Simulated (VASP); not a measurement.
Wanted: the native input for a VASP 6.6.1 run.

- Task: single point
- Functional: PBEsol
- Potentials or basis: VASP PAW PBE potentials, release 64 (Mn_pv)
- Cutoff: 520 eV
- k mesh: 17 × 17 × 9
- Occupations: fermi-dirac, width 0.1 eV
- Spin: no spin polarisation
- Dipole correction: no
- Further INCAR settings: ALGO = Normal; EDIFF = 1e-06; NBANDS = 20

The structure of Mn lies in POSCAR:

```
Mn
1.0
    2.5479671389      0.0000000000      0.0000000000
   -1.2739835694      2.2066042703      0.0000000000
    0.0000000000      0.0000000000      4.1160314010
Mn
2
Direct
    0.3333333333      0.6666666667      0.2500000000
    0.6666666667      0.3333333333      0.7500000000
```

This isn't the form of Mn at room conditions, which is a 58-atom cubic cell.

One way to write it, as run:

INCAR

```
PREC = Accurate
ENCUT = 520
EDIFF = 1E-6
ISMEAR = -1
SIGMA = 0.1
LREAL = False
LASPH = True
NELM = 60
ALGO = Normal
ISIF = 2
LWAVE = False
LCHARG = False
GGA = PS
NBANDS = 20
```

KPOINTS

```
regular mesh
0
Gamma
  17 17 9
```

Potentials or basis: VASP PAW PBE potentials, release 64 (Mn_pv).

Command:

```sh
$ cat potpaw_PBE.64/Mn_pv/POTCAR > POTCAR
$ mpirun -np 1 vasp_std > vasp.out
```

Results of the run:

The pressure is -27.2 GPa. The band gap on the k mesh is zero (bands 13 and 14 overlap by 1.76 eV).

Caveat: the cell stands under tension; the PAW data sets were made with another functional, which shifts forces and pressure a little; the run has no spin polarisation.

Run time: 90 s on 1 thread of Intel Xeon 8259CL, on a shared host, peak memory 0.18 GiB.
